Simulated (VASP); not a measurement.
# K8Si8H23 (a cell with a defect) in VASP: a series of runs, part 2 of 3

VASP 6.6.1. The steps go on from the part before.

### Step 3. Single point, PBE

Contents of INCAR:

```
SYSTEM = K8Si8H23
PREC = Accurate
ENCUT = 400
EDIFF = 1E-6
ISMEAR = -1
SIGMA = 0.05
LREAL = Auto
LASPH = .True.
NELM = 120
ALGO = Normal
ISIF = 2
LWAVE = .False.
LCHARG = .False.
GGA = PE
NBANDS = 88
NELECT = 128.0
GGA_COMPAT = .False.
```

Contents of KPOINTS:

```
Automatic mesh
0
Gamma
  1 1 1
  0 0 0
```

Contents of POSCAR:

```
K8Si8H23
1.0
    0.0000000000      5.5243200000      6.9594600000
    8.9760000000      0.0000000000      6.9594600000
    8.9760000000      5.5243200000      0.0000000000
K Si H
8 8 23
Direct
    0.1299061459      0.0380666566      0.1629805805
    0.4535250100      0.1444380504      0.2307402027
    0.9790451745      0.4403321910      0.2707195024
    0.4285363249      0.5657074814      0.2683277236
    0.5151884023      0.5415602535      0.6379852010
   -0.0275773588      0.6880165308      0.6851786563
    0.4860988456      0.7349441663      0.8600758872
    0.9213158251      0.9243446141      0.8178122486
    0.4385241402      0.1552144544      0.9337895563
    0.2246007096      0.8726539624      0.5852003157
    0.2236331960      0.5864296537      1.0126456582
    0.0790322221      0.3195331838      0.5941366023
    0.9948358594      0.6518005175      0.3799396786
    0.8087385754      0.3569840525      0.0259704929
    0.7830422974      0.1381354952      0.3851376777
    0.5919796123      0.8218369769      0.1675346808
    0.5586986576      0.1930550704      0.9566552683
    0.1773934028      0.0370772602      0.3714343263
    0.1301095929      0.1524266958      0.6844159958
    0.8893966974      0.3596800988      0.5824767640
    0.3208349796      0.4074255464      0.2055646497
    0.4335165425      0.8339381164      0.5802552883
    0.3372655790      0.3512504841      0.7568600329
    0.0345317839      0.7190611673      0.1843367828
    0.1959104182     -0.0504249926      0.6921807858
    0.3692588730      0.4580754316      0.9468488108
    0.4299214605      0.7966535898      0.2074239503
    0.1064919057      0.6635678403      0.4460466873
    0.7426034204      0.4526186226      0.8470582936
    0.6325005999      0.2445789437      0.4240819298
    0.6442683737      0.5873501714      0.3505508981
    0.6605399152      0.7826755067      0.0395281475
    0.7877808182      0.9713499189      0.5884428618
    0.9961989804      0.3575411086      0.0155092479
    0.8915033705      0.8936495005      0.2125782178
    0.5359317093      0.0883121257      0.8406540062
    0.6935154856      0.4458976298      0.1222953292
    0.6860411379      1.0394088251      0.4324494636
    1.0532258700      0.3198691690      0.7509418827
```

Potentials or basis: VASP PAW PBE potentials, release 64 (K_sv, Si, H).

On the command line:

```console
$ cat potpaw_PBE.64/K_sv/POTCAR potpaw_PBE.64/Si/POTCAR potpaw_PBE.64/H/POTCAR > POTCAR
$ mpirun -np 1 vasp_gam > vasp.out
```

OUTCAR:

```text
SYSTEM = K8Si8H23
   PREC = Accurate
   ENCUT = 400
   EDIFF = 1E-6
   ISMEAR = -1
   LREAL = Auto
   LASPH = .True.
   NELM = 120
   ISIF = 2
   GGA = PE
   NELECT = 128.0

 ion  position               nearest neighbor table
   1  0.130  0.038  0.163-  14 3.01   9 3.16  15 3.43
   2  0.454  0.144  0.231-   9 3.09
   3  0.979  0.440  0.271-  11 2.90  12 2.97  13 3.36
   4  0.429  0.566  0.268-  27 2.25  16 3.25   7 3.29
   5  0.515  0.542  0.638-  10 3.15
   6  0.972  0.688  0.685-  10 3.24  13 3.44   8 3.58
   7  0.486  0.735  0.860-  11 2.92   4 3.29  10 3.32  14 3.32
   8  0.921  0.924  0.818-  11 3.04  10 3.12   6 3.58
   9  0.439  0.155  0.934-  36 1.45  17 1.46  23 1.68  16 2.63   2 3.09   1 3.16
  10  0.225  0.873  0.585-  22 1.68  18 1.71  25 1.74   8 3.12   5 3.15   6 3.24   7 3.32
  11  0.224  0.586  0.013-  21 1.71  26 1.80   3 2.90   7 2.92   8 3.04
  12  0.079  0.320  0.594-  19 1.32  20 1.54  39 1.60  13 2.61   3 2.97
  13  0.995  0.652  0.380-  28 1.48  24 1.62  35 1.90  12 2.61   3 3.36   6 3.44
  14  0.809  0.357  0.026-  29 1.56  34 1.64  37 1.68  15 2.81   1 3.01   7 3.32
  15  0.783  0.138  0.385-  38 1.46  30 1.48  33 1.64  14 2.81   1 3.43
  16  0.592  0.822  0.168-  27 1.47  32 1.55  31 1.87   9 2.63   4 3.25
  17  0.559  0.193  0.957-   9 1.46
  18  0.177  0.037  0.371-  10 1.71
  19  0.130  0.152  0.684-  12 1.32
  20  0.889  0.360  0.582-  12 1.54
  21  0.321  0.407  0.206-  11 1.71
  22  0.434  0.834  0.580-  10 1.68
  23  0.337  0.351  0.757-   9 1.68
  24  0.035  0.719  0.184-  13 1.62
  25  0.196  0.950  0.692-  10 1.74
  26  0.369  0.458  0.947-  11 1.80
  27  0.430  0.797  0.207-  16 1.47   4 2.25
  28  0.106  0.664  0.446-  13 1.48
  29  0.743  0.453  0.847-  14 1.56
  30  0.633  0.245  0.424-  15 1.48
  31  0.644  0.587  0.351-  16 1.87
  32  0.661  0.783  0.040-  16 1.55
  33  0.788  0.971  0.588-  15 1.64
  34  0.996  0.358  0.016-  14 1.64
  35  0.892  0.894  0.213-  13 1.90
  36  0.536  0.088  0.841-   9 1.45
  37  0.694  0.446  0.122-  14 1.68
  38  0.686  0.039  0.432-  15 1.46
  39  0.053  0.320  0.751-  12 1.60

  LATTYP: Found a face centered orthorhombic cell.
 ALAT       =    11.0486400000
 B/A-ratio  =     1.2597858198
 C/A-ratio  =     1.6248153619

  Lattice vectors:

 A1 = (  -8.9760000000,   0.0000000000,  -6.9594600000)
 A2 = (  -8.9760000000,   5.5243200000,   0.0000000000)
 A3 = (   0.0000000000,   5.5243200000,  -6.9594600000)

Analysis of symmetry for initial positions (statically):
=====================================================================
 Subroutine PRICEL returns:
 Original cell was already a primitive cell.

 Routine SETGRP: Setting up the symmetry group for a
 face centered orthorhombic supercell.

 Subroutine GETGRP returns: Found  1 space group operations
 (whereof  1 operations were pure point group operations)
 out of a pool of  8 trial point group operations.

The static configuration has the point symmetry C_1 .

Analysis of symmetry for dynamics (positions and initial velocities):
=====================================================================
 Subroutine PRICEL returns:
 Original cell was already a primitive cell.

 Routine SETGRP: Setting up the symmetry group for a
 face centered orthorhombic supercell.

 Subroutine GETGRP returns: Found  1 space group operations
[... 128 lines left out ...]
 ===========================================

 Found      1 irreducible k-points:

 Following reciprocal coordinates:
            Coordinates               Weight
  0.000000  0.000000  0.000000      1.000000
   k-points           NKPTS =      1   k-points in BZ     NKDIM =      1   number of bands    NBANDS=     88
   number of dos      NEDOS =    301   number of ions     NIONS =     39
   total plane-waves  NPLWV = 336000
   dimension x,y,z NGX =    60 NGY =   80 NGZ =   70
   dimension x,y,z NGXF=   120 NGYF=  160 NGZF=  140
   ions per type =               8   8  23
   NGX,Y,Z   is equivalent  to a cutoff of  11.23, 11.71, 11.04 a.u.
   NGXF,Y,Z  is equivalent  to a cutoff of  22.45, 23.42, 22.08 a.u.
 SYSTEM =  K8Si8H23
   PREC   = accura    normal or accurate (medium, high low for compatibility)
   ISTART =      0    job   : 0-new  1-cont  2-samecut
   ICHARG =      2    charge: 1-file 2-atom 10-const
   ISPIN  =      1    spin polarized calculation?
   LNONCOLLINEAR =      F non collinear calculations
   LSORBIT =      F    spin-orbit coupling
   LASPH  =      T    aspherical Exc in radial PAW
   ENCUT  =  400.0 eV  29.40 Ry    5.42 a.u.  14.49 18.52 17.19*2*pi/ulx,y,z
   NELM   =    120;   NELMIN=  2; NELMDL= -5     # of ELM steps
   EDIFF  = 0.1E-05   stopping-criterion for ELM
   LREAL  =      T    real-space projection
   EDIFFG = 0.1E-04   stopping-criterion for IOM
   NSW    =      0    number of steps for IOM
   IBRION =     -1    ionic relax: 0-MD 1-quasi-New 2-CG
   NFREE  =      0    steps in history (QN), initial steepest desc. (CG)
   ISIF   =      2    stress and relaxation
   ISYM   =      2    0-nonsym 1-usesym 2-fastsym
   POTIM  = 0.5000    time-step for ionic-motion
   TEBEG  =    0.0;   TEEND  =   0.0 temperature during run
   PSTRESS=    0.0 pullay stress
   NELECT =     128.0000    total number of electrons
   NUPDOWN=      -1.0000    fix difference up-down
   EMIN   =  10.00;   EMAX   =-10.00  energy-range for DOS
   EFERMI =   0.00;   METHOD = LEGACY
   ISMEAR =    -1;   SIGMA  =   0.05  broadening in eV -4-tet -1-fermi 0-gaus
   EFERMI_NEDOS =   21; number of points for ismear=-14 and -15
   IALGO  =     38    algorithm
   IMIX   =      4    mixing-type and parameters
     AMIX     =   0.40;   BMIX     =  1.00
     AMIX_MAG =   1.60;   BMIX_MAG =  1.00
  volume/ion in A,a.u.               =      17.70       119.43
  Fermi-wavevector in a.u.,A,eV,Ry     =   0.933589  1.764227 11.858682  0.871589
  Thomas-Fermi vector in A             =   2.060306
   LORBIT       =      0    0 simple, 1 ext, 2 COOP (PROOUT), +10 PAW based schemes
   GGA     = PE    functional components
   LHFCALC =     F    Hartree Fock is set to
   AEXX    =    0.0000 exact exchange contribution
   IVDW    =     0    specifies the selected vdW correction
   LEPSILON=     F    determine dielectric tensor
   LRPA    =     F    only Hartree local field effects (RPA)
 non-spin polarized calculation
  energy-cutoff  :      400.00
  volume of cell :      690.19
 maximum number of plane-waves:      6291
 NGX is ok and might be reduce to    60
   NGX = 29   NGY = 37   NGZ = 35

 number of electron     127.9999998 magnetization

 Free energy of the ion-electron system (eV)
  ---------------------------------------------------
  ext. energy  EPLUGINS =         0.00000000
  ---------------------------------------------------
  free energy    TOTEN  =      -123.01506416 eV

  energy without entropy =     -123.01503890  energy(sigma->0) =     -123.01505153

 E-fermi :   1.7033     XC(G=0):  -7.3346

 val. band max:        1.1203745968   @ k =   0.0000   0.0000   0.0000
 cond. band min:       2.2792803304   @ k =   0.0000   0.0000   0.0000
 fundamental gap:      1.1589057336
 Fermi energy:         1.7032551902

 k-point     1 :       0.0000    0.0000    0.0000
  band No.  band energies     occupation
      1     -30.1690      2.00000
      2     -30.1598      2.00000
      3     -30.1394      2.00000
      4     -30.0684      2.00000
      5     -29.9634      2.00000
      6     -29.6611      2.00000
[... 68 lines left out ...]
     75       3.9445      0.00000
     76       3.9808      0.00000
 [bands above 76 left out]

------------------------ aborting loop because EDIFF is reached ----------------------------------------

  FORCE on cell =-STRESS in cart. coord.  units (eV):
  Direction    XX          YY          ZZ          XY          YZ          ZX
  --------------------------------------------------------------------------------------
  -------------------------------------------------------------------------------------
  Total        9.4723269      7.0001886     15.9602041     -4.5774126      0.2239023      3.4056479
  in kB       21.9887251     16.2499906     37.0494541    -10.6258438      0.5197590      7.9057508
  external PRESSURE =      25.0960566 kB  Pullay stress =       0.0000000 kB

 VOLUME and BASIS-vectors are now :
 -----------------------------------------------------------------------------
  energy-cutoff  :      400.00
  volume of cell :      690.19
      direct lattice vectors                 reciprocal lattice vectors
     0.000000000  5.524320000  6.959460000    -0.055704100  0.090508877  0.071844655
     8.976000000  0.000000000  6.959460000     0.055704100 -0.090508877  0.071844655
     8.976000000  5.524320000  0.000000000     0.055704100  0.090508877 -0.071844655

 POSITION                                       TOTAL-FORCE (eV/Angst)
 -----------------------------------------------------------------------------------
      1.80460      1.61800      1.16900        -0.482230     -0.058717     -0.702217
      3.36760      3.78010      4.16150         0.074506      0.575088      0.153573
      6.38240      6.90410      9.87810         0.039671     -0.347330     -0.969329
      7.48630      3.84970      6.91940        -0.318522      0.169200     -1.074349
     10.58760      6.37050      7.35440        -0.373061      0.440458      0.059006
     12.32580      9.15712     11.55576        -0.485946      0.199276     -0.369252
[... 31 lines left out ...]
      4.23540      6.17890      5.04874        -1.167109     -1.342638     -0.790811
      9.61160      4.44248      2.59654        -0.647127     -0.335175      0.146179
 -----------------------------------------------------------------------------------
    total drift:                                0.001763      0.001230     -0.002303

  FREE ENERGIE OF THE ION-ELECTRON SYSTEM (eV)
  ---------------------------------------------------
  free  energy   TOTEN  =      -123.0150641569 eV

  energy  without entropy=     -123.0150388970  energy(sigma->0) =     -123.01505153
```

It took 2.5 min on 1 thread of AMD EPYC 7R43 (Zen 3), shared host; peak memory 0.61 GiB.

Results:

```
Free energy   : -123.0151 eV
Largest force : 5.209 eV/Å
```

Forces on the atoms (eV/Å):
```
K   -0.482 -0.059 -0.702
K    0.075  0.575  0.154
K    0.040 -0.347 -0.969
K   -0.319  0.169 -1.074
K   -0.373  0.440  0.059
K   -0.486  0.199 -0.369
K    0.099  0.033  1.310
K    0.986 -0.451 -0.157
Si   0.797 -1.943 -0.299
Si   0.602  0.166  1.638
Si  -1.940  1.500 -0.278
Si   3.872 -2.121  2.765
Si   0.434 -3.330 -0.239
Si   0.623  1.093 -0.864
Si  -0.361  1.627  0.131
Si  -0.094  1.586 -0.423
H    0.095  0.338  1.111
H    0.810  1.548 -0.116
H   -2.729  3.249 -2.997
H   -0.236  0.040 -0.170
H    0.325 -1.201  0.413
H   -0.055 -0.976 -0.680
H   -0.068  0.846 -0.242
H   -0.137  1.308 -0.283
H   -1.718 -0.950  0.001
H    1.347 -0.506  0.121
H    0.302 -0.928 -0.526
H   -0.223  0.829  1.139
H    0.815 -0.211  0.866
H    0.869 -0.397 -0.116
H   -0.024 -0.401  1.067
H   -0.102 -0.017 -0.306
H    1.071  0.696  0.512
H    0.242 -1.282 -0.728
H    0.437  1.038 -0.425
H   -1.231  0.056  0.528
H   -1.446 -0.540  0.792
H   -1.167 -1.343 -0.791
H   -0.647 -0.335  0.146
```

Caveat: the k points lie up to 0.81 Å⁻¹ apart; the cell carries a net charge on a neutralising background, which shifts energy and pressure; the cell is charged against a uniform background, so pressure and absolute levels hang on convention.

[end of part 2 of 3]
